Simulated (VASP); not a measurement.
# HfO2 (P1) in VASP: single point with LDA

Aim: the single point of HfO2 with LDA.

Program: VASP 6.6.1. These are calculated values, not measurements. Logs are shortened: lines on timing, memory, paths and dates and some standing lists are left out, and cuts for length are marked.

### Step 1. The cell of the first run

The typed cell holds 6 atoms: a = 4.799 Å, b = 4.708 Å, c = 3.107 Å, α = 96.99°, β = 91.94°, γ = 90.89°.

### Step 2. Single point, LDA (atoms moved at random and the cell strained at random)

INCAR reads:

```
PREC = Accurate ; ENCUT = 600
EDIFF = 1E-6 ; ISMEAR = 0
SIGMA = 0.05 ; LREAL = False
LASPH = True ; NELM = 120
ALGO = Normal ; ISIF = 2
LWAVE = False ; LCHARG = True
GGA = CA ; LELF = True
LVHAR = True ; NBANDS = 31
GGA_COMPAT = False
```

KPOINTS reads:

```
regular mesh
0
Gamma
  6 6 8
```

POSCAR reads:

```
HfO2
1.0
    4.7980763457     -0.0395032636     -0.0815800339
   -0.0395032636      4.6990015323     -0.2863855852
   -0.0542711910     -0.1905182686      3.1008305018
Hf O
2 4
Direct
   -0.0048501444      0.0044395642      0.0105537789
    0.4935133346      0.5042884814      0.4981284032
    0.1922158362      0.8142339633      0.4966983357
    0.3034955872      0.2981980993     -0.0044538672
    0.6981614847      0.6959294937     -0.0186360881
    0.8174639017      0.1829103982      0.5177094376
```

Potentials or basis: VASP PAW LDA potentials, release 64 (Hf_pv, O).

Launch:

```sh
> cat potpaw_LDA.64/Hf_pv/POTCAR potpaw_LDA.64/O/POTCAR > POTCAR
> mpirun -np 1 vasp_std > vasp.out
```

OUTCAR:

```text
PREC = Accurate
   ENCUT = 600
   EDIFF = 1E-6
   ISMEAR = 0
   LREAL = False
   LASPH = True
   NELM = 120
   ISIF = 2
   GGA = CA

 ion  position               nearest neighbor table
   1  0.995  0.004  0.011-   6 1.93   6 2.01   3 2.01   5 2.01   4 2.02   3 2.06   2 3.50   2 3.54
                             2 3.63   2 3.65   2 3.79   2 3.82   2 3.83   2 3.85
   2  0.494  0.504  0.498-   5 1.89   4 1.93   3 2.07   4 2.14   5 2.19   6 2.19   1 3.50   1 3.54
                             1 3.63   1 3.65   1 3.79   1 3.82   1 3.83   1 3.85
   3  0.192  0.814  0.497-   1 2.01   1 2.06   2 2.07
   4  0.303  0.298  0.996-   2 1.93   1 2.02   2 2.14
   5  0.698  0.696  0.981-   2 1.89   1 2.01   2 2.19
   6  0.817  0.183  0.518-   1 1.93   1 2.01   2 2.19

  LATTYP: Found a triclinic cell.
 ALAT       =     5.3156669550
 B/A-ratio  =     0.8856623740
 C/A-ratio  =     0.9027902739
 COS(alpha) =     0.0155714118
 COS(beta)  =     0.0336203538
 COS(gamma) =     0.8144897310

  Lattice vectors:

 A1 = (  -0.0937744546,   4.5084832637,   2.8144449166)
 A2 = (  -0.0395032636,   4.6990015323,  -0.2863855852)
 A3 = (  -4.7980763457,   0.0395032636,   0.0815800339)

Analysis of symmetry for initial positions (statically):
=====================================================================
 Subroutine PRICEL returns:
 Original cell was already a primitive cell.

 Routine SETGRP: Setting up the symmetry group for a
 triclinic supercell.

 Subroutine GETGRP returns: Found  1 space group operations
 (whereof  1 operations were pure point group operations)
 out of a pool of  2 trial point group operations.

The static configuration has the point symmetry C_1 .

Analysis of symmetry for dynamics (positions and initial velocities):
=====================================================================
 Subroutine PRICEL returns:
 Original cell was already a primitive cell.

 Routine SETGRP: Setting up the symmetry group for a
 triclinic supercell.

 Subroutine GETGRP returns: Found  1 space group operations
 (whereof  1 operations were pure point group operations)
 out of a pool of  2 trial point group operations.

The dynamic configuration has the point symmetry C_1 .

 Subroutine INISYM returns: Found  1 space group operations
 (whereof  1 operations are pure point group operations),
 and found     1 'primitive' translations

----------------------------------------------------------------------------------------

                                     Primitive cell

  volume of cell :      69.6232

  direct lattice vectors                    reciprocal lattice vectors
     4.798076346 -0.039503264 -0.081580034     0.208497298  0.001982607  0.003770964
    -0.039503264  4.699001532 -0.286385585     0.001982607  0.213629905  0.013160345
    -0.054271191 -0.190518269  3.100830502     0.005668484  0.019782528  0.323808918

  length of vectors
     4.798932426  4.707886215  3.107151811     0.208540822  0.214044065  0.324462163

  position of ions in fractional coordinates (direct lattice)
     0.995149856  0.004439564  0.010553779
     0.493513335  0.504288481  0.498128403
     0.192215836  0.814233963  0.496698336
     0.303495587  0.298198099  0.995546133
     0.698161485  0.695929494  0.981363912
     0.817463902  0.182910398  0.517709438

  ion indices of the primitive-cell ions
   primitive index   ion index
                 1           1
                 2           2
                 3           3
                 4           4
                 5           5
                 6           6

----------------------------------------------------------------------------------------

 KPOINTS: regular mesh

Automatic generation of k-mesh.
 Grid dimensions read from file:
 generate k-points for:    6    6    8

 Generating k-lattice:

  Cartesian coordinates                     Fractional coordinates (reciprocal lattice)
     0.034749550  0.000330435  0.000628494     0.166666667  0.000000000  0.000000000
     0.000330435  0.035604984  0.002193391     0.000000000  0.166666667  0.000000000
     0.000708560  0.002472816  0.040476115     0.000000000  0.000000000  0.125000000

  Length of vectors
     0.034756804  0.035674011  0.040557770

  Shift w.r.t. Gamma in fractional coordinates (k-lattice)
     0.000000000  0.000000000  0.000000000

 Subroutine IBZKPT returns following result:
 ===========================================

 Found    148 irreducible k-points:

 Following reciprocal coordinates:
            Coordinates               Weight
  0.000000  0.000000  0.000000      1.000000
  0.166667 -0.000000  0.000000      2.000000
  0.333333  0.000000 -0.000000      2.000000
  0.500000 -0.000000  0.000000      1.000000
 -0.000000  0.166667 -0.000000      2.000000
  0.166667  0.166667  0.000000      2.000000
[... 16 lines left out ...]
  0.333333  0.000000  0.125000      2.000000
  0.500000  0.000000  0.125000      2.000000
 [... further k-points ...]
   k-points           NKPTS =    148   k-points in BZ     NKDIM =    148   number of bands    NBANDS=     31
   number of dos      NEDOS =    301   number of ions     NIONS =      6
   total plane-waves  NPLWV =  44800
   dimension x,y,z NGX =    40 NGY =   40 NGZ =   28
   dimension x,y,z NGXF=    80 NGYF=   80 NGZF=   56
   ions per type =               2   4
   NGX,Y,Z   is equivalent  to a cutoff of  13.86, 14.12, 14.98 a.u.
   NGXF,Y,Z  is equivalent  to a cutoff of  27.71, 28.25, 29.96 a.u.
 SYSTEM =  unknown system
   PREC   = accura    normal or accurate (medium, high low for compatibility)
   ISTART =      0    job   : 0-new  1-cont  2-samecut
   ICHARG =      2    charge: 1-file 2-atom 10-const
   ISPIN  =      1    spin polarized calculation?
   LNONCOLLINEAR =      F non collinear calculations
   LSORBIT =      F    spin-orbit coupling
   LASPH  =      T    aspherical Exc in radial PAW
   ENCUT  =  600.0 eV  44.10 Ry    6.64 a.u.   9.58  9.40  6.21*2*pi/ulx,y,z
   NELM   =    120;   NELMIN=  2; NELMDL= -5     # of ELM steps
   EDIFF  = 0.1E-05   stopping-criterion for ELM
   LREAL  =      F    real-space projection
   EDIFFG = 0.1E-04   stopping-criterion for IOM
   NSW    =      0    number of steps for IOM
   IBRION =     -1    ionic relax: 0-MD 1-quasi-New 2-CG
   NFREE  =      0    steps in history (QN), initial steepest desc. (CG)
   ISIF   =      2    stress and relaxation
   ISYM   =      2    0-nonsym 1-usesym 2-fastsym
   POTIM  = 0.5000    time-step for ionic-motion
   TEBEG  =    0.0;   TEEND  =   0.0 temperature during run
   PSTRESS=    0.0 pullay stress
   NELECT =      44.0000    total number of electrons
   NUPDOWN=      -1.0000    fix difference up-down
   EMIN   =  10.00;   EMAX   =-10.00  energy-range for DOS
   EFERMI =   0.00;   METHOD = LEGACY
   ISMEAR =     0;   SIGMA  =   0.05  broadening in eV -4-tet -1-fermi 0-gaus
   EFERMI_NEDOS =   21; number of points for ismear=-14 and -15
   IALGO  =     38    algorithm
   IMIX   =      4    mixing-type and parameters
     AMIX     =   0.40;   BMIX     =  1.00
     AMIX_MAG =   1.60;   BMIX_MAG =  1.00
  volume/ion in A,a.u.               =      11.60        78.31
  Fermi-wavevector in a.u.,A,eV,Ry     =   1.404886  2.654850 26.853884  1.973705
  Thomas-Fermi vector in A             =   2.527403
   LORBIT       =      0    0 simple, 1 ext, 2 COOP (PROOUT), +10 PAW based schemes
   GGA     = CA    functional components
   LHFCALC =     F    Hartree Fock is set to
   AEXX    =    0.0000 exact exchange contribution
   IVDW    =     0    specifies the selected vdW correction
   LEPSILON=     F    determine dielectric tensor
   LRPA    =     F    only Hartree local field effects (RPA)
 non-spin polarized calculation
 Gauss-broadening in eV      SIGMA  =   0.05
  energy-cutoff  :      600.00
  volume of cell :       69.62
 maximum number of plane-waves:      2341
 NGX is ok and might be reduce to    40
   NGX = 19   NGY = 19   NGZ = 13

 number of electron      44.0000002 magnetization

 Free energy of the ion-electron system (eV)
  ---------------------------------------------------
  ext. energy  EPLUGINS =         0.00000000
  ---------------------------------------------------
  free energy    TOTEN  =       -64.95667441 eV

  energy without entropy =      -64.95667441  energy(sigma->0) =      -64.95667441

 E-fermi :   2.8921     XC(G=0): -11.7971

 val. band max:        2.6302050064   @ k =   0.0000   0.0000   0.0000
 cond. band min:       6.3227726969   @ k =   0.0000   0.5000   0.5000
 fundamental gap:      3.6925676905
 Fermi energy:         2.8921233016

 k-point     1 :       0.0000    0.0000    0.0000
  band No.  band energies     occupation
      1     -26.6632      2.00000
      2     -26.3448      2.00000
      3     -26.0638      2.00000
      4     -25.9294      2.00000
      5     -25.8589      2.00000
      6     -25.5424      2.00000
[... 23 lines left out ...]
     30      11.4080      0.00000
     31      13.2364      0.00000

 k-point     2 :       0.1667   -0.0000    0.0000
  band No.  band energies     occupation
      1     -26.6475      2.00000
      2     -26.3294      2.00000
      3     -26.0633      2.00000
      4     -25.9488      2.00000
      5     -25.8812      2.00000
      6     -25.5427      2.00000
[... 23 lines left out ...]
     30      11.4432      0.00000
     31      13.1390      0.00000

 k-point     3 :       0.3333    0.0000   -0.0000
  band No.  band energies     occupation
      1     -26.6131      2.00000
      2     -26.2929      2.00000
      3     -26.0621      2.00000
      4     -25.9940      2.00000
      5     -25.9282      2.00000
      6     -25.5434      2.00000
[... 703 lines left out ...]
     30      11.8879      0.00000
     31      12.4522      0.00000

 k-point    24 :       0.5000    0.0000    0.1250
  band No.  band energies     occupation
      1     -26.5913      2.00000
      2     -26.2724      2.00000
      3     -26.1847      2.00000
      4     -25.9864      2.00000
      5     -25.9230      2.00000
      6     -25.6906      2.00000
[... 23 lines left out ...]
     30      11.6369      0.00000
     31      12.4357      0.00000

 [... further k-points ...]

------------------------ aborting loop because EDIFF is reached ----------------------------------------

  FORCE on cell =-STRESS in cart. coord.  units (eV):
  Direction    XX          YY          ZZ          XY          YZ          ZX
  --------------------------------------------------------------------------------------
  -------------------------------------------------------------------------------------
  Total        5.1817792      5.6225322     11.7408382      3.1417606      9.4540255      3.9788420
  in kB      119.2437459    129.3864084    270.1816249     72.2985837    217.5572070     91.5616054
  external PRESSURE =     172.9372597 kB  Pullay stress =       0.0000000 kB

 VOLUME and BASIS-vectors are now :
 -----------------------------------------------------------------------------
  energy-cutoff  :      600.00
  volume of cell :       69.62
      direct lattice vectors                 reciprocal lattice vectors
     4.798076346 -0.039503264 -0.081580034     0.208497298  0.001982607  0.003770964
    -0.039503264  4.699001532 -0.286385585     0.001982607  0.213629905  0.013160345
    -0.054271191 -0.190518269  3.100830502     0.005668484  0.019782528  0.323808918

 POSITION                                       TOTAL-FORCE (eV/Angst)
 -----------------------------------------------------------------------------------
      4.77406     -0.02046     -0.04973         0.621017     -0.566555     -0.438066
      2.32096      2.25525      1.35993        -0.397895     -0.240218     -0.341137
      0.86314      3.72386      1.29131         1.401293     -1.643930     -0.641588
      1.39039      1.19957      2.97686         0.277742      0.255906     -1.996347
      3.26908      3.05563      2.78678         0.320467      0.077393      2.694046
      3.88693      0.72857      1.48626        -2.222624      2.117403      0.723092
 -----------------------------------------------------------------------------------
    total drift:                                0.000122      0.000425      0.000465

  FREE ENERGIE OF THE ION-ELECTRON SYSTEM (eV)
  ---------------------------------------------------
  free  energy   TOTEN  =       -64.9566744119 eV

  energy  without entropy=      -64.9566744119  energy(sigma->0) =      -64.95667441
```

Run time: 5.8 min. Hardware: 1 thread of Oxide Virtual Turin-like, shared host; peak memory 0.37 GiB.

What came out:

| Property | Result |
| --- | --- |
| Free energy | -64.9567 eV |
| Pressure | 17.3 GPa |
| Largest force | 3.154 eV/Å |
| Band gap on the k mesh | 3.69 eV (least direct gap 3.81 eV) |

Forces in eV/Å, atoms in the order of the input:
```
Hf   0.621 -0.567 -0.438
Hf  -0.398 -0.240 -0.341
O    1.401 -1.644 -0.642
O    0.278  0.256 -1.996
O    0.320  0.077  2.694
O   -2.223  2.117  0.723
```

Caveat: the cell differs from its parent crystal (atoms moved at random and the cell strained at random); the stress differs along the axes, from 12 to 27 GPa; spin-orbit coupling is left out, which moves the levels of the heavy elements; forces of over 1 eV/Å act on the atoms, so gaps and moduli don't describe the material at rest. A k mesh can miss the band edges.
